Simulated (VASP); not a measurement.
# HfO2 (R-3m) in VASP: notebook

The runs below take HfO2 through single point, with PBE, r2SCAN.

Program: VASP 6.6.1. These are calculated values, not measurements. Logs are shortened: lines on timing, memory, paths and dates and some standing lists are left out, and cuts for length are marked.

### Step 1. The cell of the first run

Symmetry: R-3m, No. 166, trigonal system. Conventional cell: a = 3.434 Å, b = 3.434 Å, c = 9.234 Å, α = 90.00°, β = 90.00°, γ = 120.00°. Hf (site symmetry -3m) has 8 O at 2.14 to 2.28 Å within 2.8 Å. O (site symmetry 3m) has 4 Hf at 2.14 to 2.28 Å and 6 O at 2.47 to 2.55 Å within 2.8 Å.

### Step 2. Single point, PBE (epitaxial 111 strain -4.0%)

Contents of INCAR:

```
ALGO = Normal
EDIFF = 1E-6
ENCUT = 520
GGA = PE
ISIF = 2
ISMEAR = 0
LASPH = T
LCHARG = F
LREAL = F
LWAVE = F
NBANDS = 18
NELM = 60
PREC = Accurate
SIGMA = 0.01
```

Contents of KPOINTS:

```
k-points
0
Gamma
  6 6 6
```

Contents of POSCAR:

```
HfO2
1.0
    0.1584675538      2.5864825803      2.5864825803
    2.5864825803      0.1584675538      2.5864825803
    2.5864825803      2.5864825803      0.1584675538
Hf O
1 2
Direct
    0.0000000000      0.0000000000      0.0000000000
    0.2464734521      0.2464734521      0.2464734521
    0.7535265479      0.7535265479      0.7535265479
```

Potentials or basis: VASP PAW PBE potentials, release 64 (Hf_pv, O).

The run is started by

```
cat potpaw_PBE.64/Hf_pv/POTCAR potpaw_PBE.64/O/POTCAR > POTCAR
mpirun -np 1 vasp_std > vasp.out
```

OUTCAR:

```text
EDIFF = 1E-6
   ENCUT = 520
   GGA = PE
   ISIF = 2
   ISMEAR = 0
   LASPH = T
   LREAL = F
   NELM = 60
   PREC = Accurate

 ion  position               nearest neighbor table
   1  0.000  0.000  0.000-   3 2.14   2 2.14   3 2.14   3 2.14   2 2.14   2 2.14   3 2.28   2 2.28

   2  0.246  0.246  0.246-   1 2.14   1 2.14   1 2.14   1 2.28
   3  0.754  0.754  0.754-   1 2.14   1 2.14   1 2.14   1 2.28

  LATTYP: Found a trigonal (rhomboedric) cell.
 ALAT       =     3.6612697582
 COS(alpha) =     0.5602161432

  Lattice vectors:

 A1 = (   0.1584675538,   2.5864825803,   2.5864825803)
 A2 = (   2.5864825803,   0.1584675538,   2.5864825803)
 A3 = (   2.5864825803,   2.5864825803,   0.1584675538)

Analysis of symmetry for initial positions (statically):
=====================================================================
 Subroutine PRICEL returns:
 Original cell was already a primitive cell.

 Routine SETGRP: Setting up the symmetry group for a
 trigonal (rhombohedral) supercell.

 Subroutine GETGRP returns: Found 12 space group operations
 (whereof 12 operations were pure point group operations)
 out of a pool of 12 trial point group operations.

The static configuration has the point symmetry D_3d.

Analysis of symmetry for dynamics (positions and initial velocities):
=====================================================================
 Subroutine PRICEL returns:
 Original cell was already a primitive cell.

 Routine SETGRP: Setting up the symmetry group for a
 trigonal (rhombohedral) supercell.

 Subroutine GETGRP returns: Found 12 space group operations
 (whereof 12 operations were pure point group operations)
 out of a pool of 12 trial point group operations.

The dynamic configuration has the point symmetry D_3d.

 Subroutine INISYM returns: Found 12 space group operations
 (whereof 12 operations are pure point group operations),
 and found     1 'primitive' translations

----------------------------------------------------------------------------------------

                                     Primitive cell

  volume of cell :      31.4302

  direct lattice vectors                    reciprocal lattice vectors
     0.158467554  2.586482580  2.586482580    -0.212050430  0.199808636  0.199808636
     2.586482580  0.158467554  2.586482580     0.199808636 -0.212050430  0.199808636
     2.586482580  2.586482580  0.158467554     0.199808636  0.199808636 -0.212050430

  length of vectors
     3.661269758  3.661269758  3.661269758     0.353287937  0.353287937  0.353287937

  position of ions in fractional coordinates (direct lattice)
     0.000000000  0.000000000  0.000000000
     0.246473452  0.246473452  0.246473452
     0.753526548  0.753526548  0.753526548

  ion indices of the primitive-cell ions
   primitive index   ion index
                 1           1
                 2           2
                 3           3

----------------------------------------------------------------------------------------

 KPOINTS: k-points

Automatic generation of k-mesh.
 Grid dimensions read from file:
 generate k-points for:    6    6    6

 Generating k-lattice:

  Cartesian coordinates                     Fractional coordinates (reciprocal lattice)
    -0.035341738  0.033301439  0.033301439     0.166666667  0.000000000  0.000000000
     0.033301439 -0.035341738  0.033301439     0.000000000  0.166666667  0.000000000
     0.033301439  0.033301439 -0.035341738     0.000000000  0.000000000  0.166666667

  Length of vectors
     0.058881323  0.058881323  0.058881323

  Shift w.r.t. Gamma in fractional coordinates (k-lattice)
     0.000000000  0.000000000  0.000000000

 Subroutine IBZKPT returns following result:
 ===========================================

 Found     32 irreducible k-points:

 Following reciprocal coordinates:
            Coordinates               Weight
  0.000000  0.000000  0.000000      1.000000
  0.166667 -0.000000 -0.000000      6.000000
  0.333333 -0.000000 -0.000000      6.000000
  0.500000  0.000000  0.000000      3.000000
  0.166667  0.166667  0.000000      6.000000
  0.333333  0.166667 -0.000000     12.000000
[... 16 lines left out ...]
  0.500000  0.500000  0.166667      6.000000
 -0.333333  0.500000  0.166667     12.000000
 [... further k-points ...]
   k-points           NKPTS =     32   k-points in BZ     NKDIM =     32   number of bands    NBANDS=     18
   number of dos      NEDOS =    301   number of ions     NIONS =      3
   total plane-waves  NPLWV =  21952
   dimension x,y,z NGX =    28 NGY =   28 NGZ =   28
   dimension x,y,z NGXF=    56 NGYF=   56 NGZF=   56
   ions per type =               1   2
   NGX,Y,Z   is equivalent  to a cutoff of  12.71, 12.71, 12.71 a.u.
   NGXF,Y,Z  is equivalent  to a cutoff of  25.43, 25.43, 25.43 a.u.
 SYSTEM =  unknown system
   PREC   = accura    normal or accurate (medium, high low for compatibility)
   ISTART =      0    job   : 0-new  1-cont  2-samecut
   ICHARG =      2    charge: 1-file 2-atom 10-const
   ISPIN  =      1    spin polarized calculation?
   LNONCOLLINEAR =      F non collinear calculations
   LSORBIT =      F    spin-orbit coupling
   LASPH  =      T    aspherical Exc in radial PAW
   ENCUT  =  520.0 eV  38.22 Ry    6.18 a.u.   6.81  6.81  6.81*2*pi/ulx,y,z
   NELM   =     60;   NELMIN=  2; NELMDL= -5     # of ELM steps
   EDIFF  = 0.1E-05   stopping-criterion for ELM
   LREAL  =      F    real-space projection
   EDIFFG = 0.1E-04   stopping-criterion for IOM
   NSW    =      0    number of steps for IOM
   IBRION =     -1    ionic relax: 0-MD 1-quasi-New 2-CG
   NFREE  =      0    steps in history (QN), initial steepest desc. (CG)
   ISIF   =      2    stress and relaxation
   ISYM   =      2    0-nonsym 1-usesym 2-fastsym
   POTIM  = 0.5000    time-step for ionic-motion
   TEBEG  =    0.0;   TEEND  =   0.0 temperature during run
   PSTRESS=    0.0 pullay stress
   NELECT =      22.0000    total number of electrons
   NUPDOWN=      -1.0000    fix difference up-down
   EMIN   =  10.00;   EMAX   =-10.00  energy-range for DOS
   EFERMI =   0.00;   METHOD = LEGACY
   ISMEAR =     0;   SIGMA  =   0.01  broadening in eV -4-tet -1-fermi 0-gaus
   EFERMI_NEDOS =   21; number of points for ismear=-14 and -15
   IALGO  =     38    algorithm
   IMIX   =      4    mixing-type and parameters
     AMIX     =   0.40;   BMIX     =  1.00
     AMIX_MAG =   1.60;   BMIX_MAG =  1.00
  volume/ion in A,a.u.               =      10.48        70.70
  Fermi-wavevector in a.u.,A,eV,Ry     =   1.453562  2.746834 28.746959  2.112842
  Thomas-Fermi vector in A             =   2.570814
   LORBIT       =      0    0 simple, 1 ext, 2 COOP (PROOUT), +10 PAW based schemes
   GGA     = PE    functional components
   LHFCALC =     F    Hartree Fock is set to
   AEXX    =    0.0000 exact exchange contribution
   IVDW    =     0    specifies the selected vdW correction
   LEPSILON=     F    determine dielectric tensor
   LRPA    =     F    only Hartree local field effects (RPA)
 non-spin polarized calculation
 Gauss-broadening in eV      SIGMA  =   0.01
  energy-cutoff  :      520.00
  volume of cell :       31.43
 maximum number of plane-waves:       862
   NGX = 13   NGY = 13   NGZ = 13

 number of electron      22.0000000 magnetization

 Free energy of the ion-electron system (eV)
  ---------------------------------------------------
  ext. energy  EPLUGINS =         0.00000000
  ---------------------------------------------------
  free energy    TOTEN  =       -30.12489395 eV

  energy without entropy =      -30.12489395  energy(sigma->0) =      -30.12489395

 E-fermi :   4.6165     XC(G=0): -12.0356

 val. band max:        4.5472517141   @ k =   0.5000   0.5000   0.0000
 cond. band min:       8.4831842725   @ k =   0.5000   0.5000   0.0000
 fundamental gap:      3.9359325584
 Fermi energy:         4.6164556860

 k-point     1 :       0.0000    0.0000    0.0000
  band No.  band energies     occupation
      1     -24.9771      2.00000
      2     -24.9160      2.00000
      3     -24.9160      2.00000
      4     -14.3827      2.00000
      5     -11.1609      2.00000
      6      -1.1977      2.00000
[... 10 lines left out ...]
     17      15.5690      0.00000
     18      17.4878      0.00000

 k-point     2 :       0.1667   -0.0000   -0.0000
  band No.  band energies     occupation
      1     -25.0735      2.00000
      2     -24.9816      2.00000
      3     -24.9376      2.00000
      4     -13.9682      2.00000
      5     -11.4909      2.00000
      6      -0.8638      2.00000
[... 10 lines left out ...]
     17      15.2199      0.00000
     18      18.2746      0.00000

 k-point     3 :       0.3333   -0.0000   -0.0000
  band No.  band energies     occupation
      1     -25.3600      2.00000
      2     -24.9965      2.00000
      3     -24.9804      2.00000
      4     -13.2723      2.00000
      5     -11.8629      2.00000
      6      -0.2213      2.00000
[... 10 lines left out ...]
     17      14.8537      0.00000
     18      17.5216      0.00000

 k-point     4 :       0.5000    0.0000    0.0000
  band No.  band energies     occupation
      1     -25.4941      2.00000
      2     -25.0036      2.00000
      3     -25.0016      2.00000
      4     -13.1388      2.00000
      5     -11.7607      2.00000
      6       0.0537      2.00000
[... 375 lines left out ...]
      4     -12.5634      2.00000
      5     -12.2774      2.00000
      6      -0.6342      2.00000
[... 10 lines left out ...]
     17      16.0690      0.00000
     18      18.2377      0.00000

 k-point    23 :       0.5000    0.5000    0.1667
  band No.  band energies     occupation
      1     -25.3970      2.00000
      2     -25.1426      2.00000
      3     -25.0301      2.00000
      4     -12.4547      2.00000
      5     -12.2505      2.00000
      6      -1.4752      2.00000
[... 10 lines left out ...]
     17      16.6094      0.00000
     18      18.2753      0.00000

 k-point    24 :      -0.3333    0.5000    0.1667
  band No.  band energies     occupation
      1     -25.4124      2.00000
      2     -25.1709      2.00000
      3     -25.0789      2.00000
      4     -12.4786      2.00000
      5     -12.0900      2.00000
      6      -1.4737      2.00000
[... 10 lines left out ...]
     17      18.0248      0.00000
     18      18.2742      0.00000

 [... further k-points ...]
[... 5 lines left out ...]
  --------------------------------------------------------------------------------------
  -------------------------------------------------------------------------------------
  Total        2.2352096      2.2352096      2.2352096     -0.8892111     -0.8892111     -0.8892111
  in kB      113.9415624    113.9415624    113.9415624    -45.3282310    -45.3282310    -45.3282310
  external PRESSURE =     113.9415624 kB  Pullay stress =       0.0000000 kB

 VOLUME and BASIS-vectors are now :
 -----------------------------------------------------------------------------
  energy-cutoff  :      520.00
  volume of cell :       31.43
      direct lattice vectors                 reciprocal lattice vectors
     0.158467554  2.586482580  2.586482580    -0.212050430  0.199808636  0.199808636
     2.586482580  0.158467554  2.586482580     0.199808636 -0.212050430  0.199808636
     2.586482580  2.586482580  0.158467554     0.199808636  0.199808636 -0.212050430

 POSITION                                       TOTAL-FORCE (eV/Angst)
 -----------------------------------------------------------------------------------
      0.00000      0.00000      0.00000         0.000000      0.000000     -0.000000
      1.31406      1.31406      1.31406        -0.012555     -0.012555     -0.012555
      4.01738      4.01738      4.01738         0.012555      0.012555      0.012555
 -----------------------------------------------------------------------------------
    total drift:                               -0.000000     -0.000000     -0.000000

  FREE ENERGIE OF THE ION-ELECTRON SYSTEM (eV)
  ---------------------------------------------------
  free  energy   TOTEN  =       -30.1248939498 eV

  energy  without entropy=      -30.1248939498  energy(sigma->0) =      -30.12489395
```

Run time: 8.6 s. Hardware: 1 thread of Intel Xeon 6975P-C (Granite Rapids), shared host; peak memory 0.16 GiB.

Results:

| Property | Result |
| --- | --- |
| Free energy | -30.1249 eV |
| Pressure | 11.4 GPa |
| Largest force | 0.022 eV/Å |
| Band gap on the k mesh | 3.94 eV |

Forces on the atoms (eV/Å):
```
Hf   0.000  0.000  0.000
O   -0.013 -0.013 -0.013
O    0.013  0.013  0.013
```

Stress tensor (GPa, compression positive):
```
11.39 -4.53 -4.53
-4.53 11.39 -4.53
-4.53 -4.53 11.39
```

Caveat: the cell differs from its parent crystal (epitaxial 111 strain -4.0%); the cell stands under pressure; spin-orbit coupling is left out, which moves the levels of the heavy elements. A k mesh can miss the band edges.

### Step 3. Single point, PBE (epitaxial 111 strain -3.0%)

Contents of INCAR:

```
SYSTEM = HfO2
ALGO     = Normal         ! electronic algorithm
EDIFF    = 1E-6           ! SCF threshold, eV
ENCUT    = 520            ! plane-wave cutoff, eV
GGA      = PE             ! functional
ISIF     = 2              ! what is computed and relaxed
ISMEAR   = 0              ! smearing method
LASPH    = .TRUE.         ! aspherical terms in the spheres
LCHARG   = .FALSE.        ! write CHGCAR
LREAL    = .FALSE.        ! projectors in reciprocal space
LWAVE    = .FALSE.        ! write WAVECAR
NBANDS   = 18             ! bands
NELM     = 80             ! most SCF steps
PREC     = Accurate       ! precision mode
SIGMA    = 0.01           ! smearing width, eV
```

Contents of KPOINTS:

```
k-points
0
G
  6 6 6
  0 0 0
```

Contents of POSCAR:

```
HfO2
1.0
    0.1162999300      2.5696067797      2.5696067797
    2.5696067797      0.1162999300      2.5696067797
    2.5696067797      2.5696067797      0.1162999300
Hf O
1 2
Direct
    0.0000000000      0.0000000000      0.0000000000
    0.2472103429      0.2472103429      0.2472103429
    0.7527896571      0.7527896571      0.7527896571
```

Potentials or basis: VASP PAW PBE potentials, release 64 (Hf_pv, O).

The run is started by

```
cat potpaw_PBE.64/Hf_pv/POTCAR potpaw_PBE.64/O/POTCAR > POTCAR
mpirun -np 1 vasp_std > vasp.out
```

Wall time 8.4 s (1 thread of Intel Xeon 6975P-C (Granite Rapids), shared host); peak memory 0.16 GiB.

Results (log left out):

- Free energy: -30.1759 eV
- Pressure: 9.0 GPa
- Largest force: 0.016 eV/Å
- Band gap on the k mesh: 3.90 eV

Forces in eV/Å, atoms in the order of the input:
```
Hf   0.000  0.000  0.000
O   -0.009 -0.009 -0.009
O    0.009  0.009  0.009
```

Stress tensor (GPa, compression positive):
```
 8.96 -3.33 -3.33
-3.33  8.96 -3.33
-3.33 -3.33  8.96
```

Levels at points of the mesh, in eV from the valence-band top:
| k point | band 8 | band 9 | band 10 | band 11 | band 12 | band 13 | band 14 | band 15 |
| --- | --- | --- | --- | --- | --- | --- | --- | --- |
| (0.00, 0.00, 0.00) | -5.42 | -0.66 | -0.66 | -0.50 | 3.98 | 3.98 | 6.09 | 10.45 |
| (0.50, 0.00, 0.00) | -3.17 | -2.79 | -1.99 | -1.65 | 4.57 | 5.08 | 7.50 | 9.26 |
| (0.50, 0.50, 0.00) | -3.35 | -1.82 | -1.34 | 0.00 | 3.90 | 5.73 | 6.67 | 8.38 |
| (0.50, 0.50, 0.50) | -2.94 | -2.83 | -1.86 | -1.86 | 4.62 | 4.62 | 6.53 | 9.14 |

Caveat: the cell differs from its parent crystal (epitaxial 111 strain -3.0%); the cell stands under pressure; spin-orbit coupling is left out, which moves the levels of the heavy elements. A k mesh can miss the band edges.

### Step 4. Single point, PBE (epitaxial 111 strain +3.0%)

Contents of INCAR:

```
SYSTEM = HfO2
PREC     = Accurate       ! precision mode
ENCUT    = 520            ! plane-wave cutoff, eV
EDIFF    = 1E-6           ! SCF threshold, eV
ISMEAR   = 0              ! smearing method
SIGMA    = 0.01           ! smearing width, eV
LREAL    = .FALSE.        ! projectors in reciprocal space
LASPH    = .TRUE.         ! aspherical terms in the spheres
NELM     = 60             ! most SCF steps
ALGO     = Normal         ! electronic algorithm
ISIF     = 2              ! what is computed and relaxed
LWAVE    = .FALSE.        ! write WAVECAR
LCHARG   = .TRUE.         ! write CHGCAR
GGA      = PE             ! functional
LELF     = .TRUE.         ! ELF
LVHAR    = .TRUE.       
NBANDS   = 18             ! bands
```

Contents of KPOINTS:

```
regular mesh
0
G
  6 6 6
  0 0 0
```

Contents of POSCAR:

```
HfO2
1.0
   -0.1074594432      2.4975983457      2.4975983457
    2.4975983457     -0.1074594432      2.4975983457
    2.4975983457      2.4975983457     -0.1074594432
Hf O
1 2
Direct
    0.0000000000      0.0000000000      0.0000000000
    0.2534207822      0.2534207822      0.2534207822
    0.7465792178      0.7465792178      0.7465792178
```

The run is started by

```
cat potpaw_PBE.64/Hf_pv/POTCAR potpaw_PBE.64/O/POTCAR > POTCAR
mpirun -np 1 vasp_std > vasp.out
```

Run time: 8.8 s. Hardware: 1 thread of Intel Xeon 6975P-C (Granite Rapids), shared host; peak memory 0.16 GiB.

Results (log left out):

```yaml
Free_energy: -30.2053 eV
Pressure: -3.6 GPa
Largest_force: 0.012 eV/Å
Band_gap_on_the_k_mesh: 3.78 eV
```

Forces in eV/Å, atoms in the order of the input:
```
Hf   0.000  0.000  0.000
O    0.007  0.007  0.007
O   -0.007 -0.007 -0.007
```

Stress tensor (GPa, compression positive):
```
-3.62  2.83  2.83
 2.83 -3.62  2.83
 2.83  2.83 -3.62
```

Levels at points of the mesh, in eV from the valence-band top:
```
           k point  band 9  band 10  band 11  band 12  band 13  band 14
(0.00, 0.00, 0.00)   -0.67    -0.54    -0.54     3.86     3.86     5.70
(0.50, 0.00, 0.00)   -2.69    -1.99    -1.60     4.27     4.81     6.62
(0.50, 0.50, 0.00)   -1.70    -1.31     0.00     3.78     5.47     6.33
(0.50, 0.50, 0.50)   -2.67    -1.78    -1.78     4.71     4.71     7.41
```

Caveat: the cell differs from its parent crystal (epitaxial 111 strain +3.0%); the cell stands under tension; spin-orbit coupling is left out, which moves the levels of the heavy elements.

(Part 1 of 2 ends here.)
